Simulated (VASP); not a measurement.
InCuO, 6 atoms in the cell. The structure is tetragonal, space group P4/mmm (No. 123). Conventional cell: a = 3.826 Å, b = 3.826 Å, c = 3.647 Å, α = 90.00°, β = 90.00°, γ = 90.00°. In (site symmetry 4/mmm) has 4 O at 2.71 Å and 8 Cu at 3.26 Å and 6 In at 3.65 to 3.83 Å within 3.9 Å. Within 2.4 Å of Cu (site symmetry 4/mmm) lie 2 O at 1.82 Å. Within 2.4 Å of O (site symmetry 4/mmm) lie 2 Cu at 1.82 Å. 

```yaml
Program: VASP 6.6.1
Task: single point
Functional: PBE
Potentials_or_basis: VASP PAW PBE potentials, release 64 (In_d, Cu, O)
Cutoff: 520 eV
k_mesh: 6 × 6 × 4
Occupations: gaussian, width 0.2 eV
Spin: no spin polarisation
Dipole_correction: no
Further_INCAR_settings: ALGO = Normal; EDIFF = 1e-06; NBANDS = 39
```

Potentials or basis: VASP PAW PBE potentials, release 64 (In_d, Cu, O).

The run is started by

```bash
$ cat potpaw_PBE.64/In_d/POTCAR potpaw_PBE.64/Cu/POTCAR potpaw_PBE.64/O/POTCAR > POTCAR
$ mpirun -np 1 vasp_std > vasp.out
```

Hardware: 1 thread of Intel(R) Xeon(R) 6975P-C (Granite Rapids), on a shared host.

Q: Estimate the wall time of this run.

A: Wall time 63 s on 1 thread of Intel(R) Xeon(R) 6975P-C (Granite Rapids), with other jobs on the host, peak memory 0.26 GiB. Counts: scf iterations 16, k points 30.
